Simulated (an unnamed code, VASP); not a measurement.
**One calculation of ScSb3S, two programs**

```
Sc Sb S
1.0
     3.70297    2.13791    3.19693
    -3.70297    2.13791    3.19693
     0.00000   -4.27582    3.19693
Sc Sb S
1 3 1
Direct
  0.96779 0.96779 0.96779
  0.46246 0.84540 0.16363
  0.16363 0.46246 0.84540
  0.84540 0.16363 0.46246
  0.52961 0.52961 0.52961
```

Change from the starting cell: species swapped into the Ag3SI type (R3, No. 146).

Alike in both runs: functional PBE; k mesh 4 × 4 × 4; occupations gaussian, width 0.1 eV; no spin polarisation.

The unnamed code relaxed the structure, and its values are those at the end. VASP's run is a single point on that final structure, the one shown.

|  | VASP | unnamed code |
| --- | --- | --- |
| version | VASP 6.6.1 | unnamed code |
| potentials or method | VASP PAW PBE potentials, release 64 (Sc_sv, Sb, S) | scalar-relativistic, plane waves, PAW |
| plane-wave cutoff (eV) | 520 | 420 |
| valence electrons in the cell | 32 | 62 |

```tsv
	VASP	unnamed code	unnamed code less VASP
gap on the k mesh at the Fermi level (eV)	none	none	-
pressure (GPa)	0.0	0.0	0.00
rms of the force components (eV/Å)	0.004	0.004	0.0000
```

A gap of «none» marks a metal or a gap that the smearing closes. VASP's potentials hold 32 valence electrons a cell and the unnamed code's 62, so a difference there can come from the potentials and not from the codes.

Neither program's run includes spin-orbit coupling.

Time and hardware:

|  | unnamed code | VASP |
| --- | --- | --- |
| wall time | 95 s | not given |
| run on | 1 thread | 1 core |
| processor | Intel Xeon Platinum 8375C (Ice Lake) | Intel Xeon Platinum 8259CL (Skylake/Cascade Lake) |
| launch command | `dft run input.yaml --threads 1 --pin off --max-ram 2560MiB --backend cpu --events-out ev --progress --plain --runs-dir out` | `mpirun -np 1 vasp_std > vasp.out` |

Each run was timed once on a host shared with other jobs, which can slow it. The unnamed code's time covers its whole relaxation, of 16 steps. The unnamed code was a development build. These times show the scale of the cost.
